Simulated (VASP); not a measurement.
A run of VASP 6.6.1 is set up as follows.

Contents of INCAR:

```
PREC = Accurate
ENCUT = 500
EDIFF = 1E-6
ISMEAR = 0
SIGMA = 0.0715
LREAL = F
LASPH = T
NELM = 120
ALGO = Normal
ISIF = 2
LWAVE = F
LCHARG = T
GGA = PS
LELF = T
LVHAR = T
NBANDS = 28
GGA_COMPAT = F
```

Contents of KPOINTS:

```
regular mesh
0
Gamma
  5 5 5
```

Contents of POSCAR:

```
NaBPd3
1.0
    4.1074330000      0.0000000000      0.0000000000
    0.0000000000      4.1074330000      0.0000000000
    0.0000000000      0.0000000000      4.1074330000
Na B Pd
1 1 3
Direct
    0.0000000000      0.0000000000      0.0000000000
    0.5000000000      0.5000000000      0.5000000000
    0.0000000000      0.5000000000      0.5000000000
    0.5000000000      0.0000000000      0.5000000000
    0.5000000000      0.5000000000      0.0000000000
```

Potentials or basis: VASP PAW PBE potentials, release 64 (Na_pv, B, Pd).

Run with:

```console
$ cat potpaw_PBE.64/Na_pv/POTCAR potpaw_PBE.64/B/POTCAR potpaw_PBE.64/Pd/POTCAR > POTCAR
$ mpirun -np 1 vasp_std > vasp.out
```

Task: Estimate the band gap on the k mesh.

Result: Zero (bands 20 and 21 overlap by 0.82 eV).

Task: Estimate the pressure.

Result: 5.6 GPa.

Caveat: the cell stands under pressure; the PAW data sets were made with another functional, which shifts forces and pressure a little.

The PBEsol single point behind this (5 atoms in its input) took 15 s on one MPI rank of Intel Xeon (Emerald Rapids). The host was shared with other jobs, which can slow a run.
